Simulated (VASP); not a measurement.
MnHg: single point with PBE

Crystal: MnHg.

```
Hg Mn
1.0
     3.28800    0.00000    0.00000
     0.00000    3.28800    0.00000
     0.00000    0.00000    3.31300
Hg Mn
1 1
Cartesian
  0.0000 0.0000 0.0000
  1.6440 1.6440 1.6565
```

```json
{
  "Program": "VASP 6.6.1",
  "Task": "single point",
  "Functional": "PBE",
  "Potentials or basis": "VASP PAW PBE potentials, release 64 (Hg, Mn_pv)",
  "Cutoff": "500 eV",
  "k mesh": "15 × 15 × 15",
  "Occupations": "methfessel-paxton, width 0.05 eV",
  "Spin": "no spin polarisation",
  "Dipole correction": "no",
  "Further INCAR settings": "ALGO = Normal; EDIFF = 1e-06; NBANDS = 20"
}
```

* Pressure: -13.5 GPa
* Band gap on the k mesh: zero (an odd number of electrons rules out a gap without spin polarisation)

Stress tensor (GPa, compression positive):
```
-13.51   0.00   0.00
  0.00 -13.51   0.00
  0.00   0.00 -13.59
```

Levels at points of the mesh, in eV from the Fermi level:
| k point | band 10 | band 11 | band 12 | band 13 | band 14 | band 15 | band 16 | band 17 |
| --- | --- | --- | --- | --- | --- | --- | --- | --- |
| (0.00, 0.00, 0.00) | -0.76 | -0.74 | 0.24 | 0.24 | 0.25 | 5.69 | 5.90 | 5.90 |

It took 80 s on 1 thread of Intel Xeon 8481C, on a shared host, peak memory 0.3 GiB.

Caveat: the cell stands under tension; spin-orbit coupling is left out, which moves the levels of the heavy elements; the run has no spin polarisation. Spin polarisation is off, so any magnetic state and its effect on volume and gap are missing.
